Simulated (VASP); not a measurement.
The system is Mo2H5.

```
H Mo
1.0
     0.00000    3.27798    3.27798
     3.27798    0.00000    3.27798
     3.27798    3.27798    0.00000
H Mo
5 2
Direct
  0.68997 0.68997 0.68997
  0.68997 0.68997 0.93010
  0.68997 0.93010 0.68997
  0.93010 0.68997 0.68997
  0.50000 0.50000 0.50000
  0.00000 0.00000 0.00000
  0.25000 0.25000 0.25000
```

The cell was generated, and may not be a known phase.

```yaml
Program: VASP 6.6.1
Task: relaxation of cell and atoms
Functional: PBE
Potentials_or_basis: VASP PAW PBE potentials, release 64 (H, Mo_sv)
Cutoff: 500 eV
k_mesh: 4 × 4 × 4
Occupations: gaussian, width 0.1 eV
Spin: no spin polarisation
```

At the start: pressure -21.6 GPa; volume 10.06 Å³/atom.

Q: How do energy, volume and symmetry change on relaxing?

A: Over 11 steps the energy falls by 655.6 meV/atom and the volume is 7.05 Å³/atom (-29.9 %); space group F-43m (No. 216, to 0.1 Å) before and after.

The path:
```csv
step,energy change (eV),largest force (eV/Å),pressure (GPa),volume (Å³)
1,0.0000,2.2033,-21.59,70.45
2,-2.2867,1.6947,-12.96,57.50
3,-3.0710,1.7509,9.07,47.92
4,-3.0683,1.7624,14.22,46.59
5,-3.9180,1.0619,6.33,47.39
6,-4.5505,0.2791,1.89,48.58
7,-4.5840,0.1056,1.47,49.01
8,-4.5871,0.0065,1.52,48.91
9,-4.5866,0.0512,1.49,48.95
10,-4.5878,0.0099,-1.23,49.70
11,-4.5890,0.0154,-0.10,49.38
```

Final structure:
```xyz
7
Lattice="0.0000 2.9119 2.9119 2.9119 0.0000 2.9119 2.9119 2.9119 0.0000" Properties=species:S:1:pos:R:3 pbc="T T T"
H     3.6576    3.6576    3.6576
H     2.1662    2.1662    3.6576
H     2.1662    3.6576    2.1662
H     3.6576    2.1662    2.1662
H     2.9119    2.9119    2.9119
Mo    0.0000    0.0000    0.0000
Mo    1.4560    1.4560    1.4560
```

Caveat: the k points lie up to 0.47 Å⁻¹ apart in the final cell, too coarse for converged energies and pressures of a metal; the volume moved by over 15 % at a fixed basis, so the end points are rough; an odd number of electrons without spin polarisation forces a metal; a magnetic or distorted state may lie lower.

Run time: the PBE cell relaxation behind this (7 atoms in its input) took 4.5 min on one MPI rank of Intel Xeon (Emerald Rapids). The command was `mpirun -np 1 vasp_std > vasp.out`. The host was shared with other jobs, which can slow a run.
